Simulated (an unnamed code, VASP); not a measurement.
**MgF2: VASP beside the unnamed code**

```
CELL_PARAMETERS angstrom
4.86972 0.00000 0.00000
0.00000 4.86972 0.00000
0.00000 0.00000 4.86972
ATOMIC_POSITIONS crystal
Mg 0.00000 0.50000 0.50000
Mg 0.50000 0.50000 0.00000
Mg 0.50000 0.00000 0.50000
Mg 0.00000 0.00000 0.00000
F 0.34090 0.15910 0.84090
F 0.15910 0.84090 0.34090
F 0.84090 0.34090 0.15910
F 0.65910 0.65910 0.65910
F 0.34090 0.34090 0.34090
F 0.15910 0.65910 0.84090
F 0.84090 0.15910 0.65910
F 0.65910 0.84090 0.15910
```

Alike in both runs: functional LDA; k mesh 4 × 4 × 4; occupations gaussian, width 0.1 eV; no spin polarisation.

The unnamed code relaxed the structure, and its values are those at the end. VASP's run is a single point on that final structure, the one shown.

|  | VASP | unnamed code |
| --- | --- | --- |
| version | VASP 6.6.1 | unnamed code |
| potentials or method | VASP PAW LDA potentials, release 64 (Mg_sv, F), cutoff 600 eV | scalar-relativistic, plane waves, PAW |
| valence electrons in the cell | 96 | 96 |

|  | VASP | unnamed code | unnamed code less VASP |
| --- | --- | --- | --- |
| gap on the k mesh at the Fermi level (eV) | 7.08 | 7.09 | +0.006 |
| least direct gap on the mesh (eV) | 7.08 | 7.09 | +0.006 |

LDA's correlation is that of Perdew and Zunger in VASP and of Perdew and Wang (1992) in the unnamed code.

Noted on VASP's run: the cutoff is short for stress, so the pressure is rough.

Time and hardware:

- unnamed code: 3.2 s of wall time on 8 threads of an Intel Xeon 6975P-C (Granite Rapids), started by `dft run input.yaml --threads 8 --pin off --max-ram 22528MiB --backend cpu --events-out ev --progress --plain --runs-dir out`.

Each time is that of a single run on a shared host, so it is rough. The unnamed code's time covers its whole relaxation, of 7 steps. The unnamed code was a development build. These times show the scale of the cost.
